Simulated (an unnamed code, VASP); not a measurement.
# TiS2 in VASP and in the unnamed code

INCAR

```
SYSTEM = TiS2
PREC = Accurate ; ENCUT = 500
EDIFF = 1E-6 ; ISMEAR = -1
SIGMA = 0.05 ; LREAL = .FALSE.
LASPH = .TRUE. ; NELM = 120
ALGO = Normal ; ISIF = 2
LWAVE = .FALSE. ; LCHARG = .FALSE.
GGA = RP ; NBANDS = 19
ISYM = 0 ; GGA_COMPAT = .FALSE.
```

File KPOINTS:

```
Automatic mesh
0
G
  12 12 7
  0 0 0
```

POSCAR

```
TiS2
1.0
    3.4141562554      0.0000000000      0.0000000000
   -1.7070781277      2.9567460497      0.0000000000
    0.0000000000      0.0000000000      6.5752368534
Ti S
1 2
Direct
    0.0000000000      0.0000000000      0.0000000000
    0.3333333333      0.6666666667      0.2159277691
    0.6666666667      0.3333333333      0.7840722309
```

Input for the unnamed code:

```yaml
crystal:
  lattice:
    - [3.4141562554, 0.0, 0.0]
    - [-1.7070781277, 2.9567460497, 0.0]
    - [0.0, 0.0, 6.5752368534]
  atoms:
    - { symbol: Ti, position: [0.0, 0.0, 0.0] }
    - { symbol: S, position: [0.3333333333, 0.6666666667, 0.2159277691] }
    - { symbol: S, position: [0.6666666667, 0.3333333333, 0.7840722309] }
  symmetry: { detect: false }
kpoints:
  mp_grid: { grid: [12, 12, 7] }
scf:
  occupations: { method: fermi_dirac, width: 0.05 }
  n_extra_bands: 2
hamiltonian:
  xc: rpbe
  pseudopotentials: { kind: paw }
output:
  forces: true
  stress: true
  eigenvalues: true
  populations: true
```

Alike in both runs: task single point; functional RPBE; k mesh 12 × 12 × 7; occupations fermi-dirac, width 0.05 eV; no spin polarisation.

|  | VASP | unnamed code |
| --- | --- | --- |
| version | VASP 6.6.1 | unnamed code |
| potentials or method | VASP PAW PBE potentials, release 64 (Ti_sv, S) | PAW with the unnamed code's default frozen-core files, scalar-relativistic |
| plane-wave cutoff (eV) | 500 | 420 |
| valence electrons in the cell | 24 | 24 |

|  | VASP | unnamed code | unnamed code less VASP |
| --- | --- | --- | --- |
| pressure (GPa) | 2.2 | 2.2 | +0.08 |
| traceless stress, the component that is largest in VASP (GPa) | -0.21 | -0.29 | -0.074 |
| rms of the force components (eV/Å) | 0.070 | 0.069 | -0.0015 |

VASP's potentials were made for PBE, not for RPBE. Atom by atom the forces differ by 0.002 eV/Å (rms over components).

Run times:

|  | VASP | unnamed code |
| --- | --- | --- |
| wall time | not given | 65 s |
| run on | 1 core | 1 thread |
| processor | Intel Xeon Platinum 8259CL (Skylake/Cascade Lake) | Arm Neoverse V1 |
| launch command | `mpirun -np 1 vasp_std > vasp.out` | `dft run input.yaml --threads 1 --pin off --max-ram 3072MiB --backend cpu --events-out ev --progress --plain --runs-dir out` |

Each run was timed once on a host shared with other jobs, which can slow it. A run may also have computed things that aren't shown. The unnamed code was a development build.
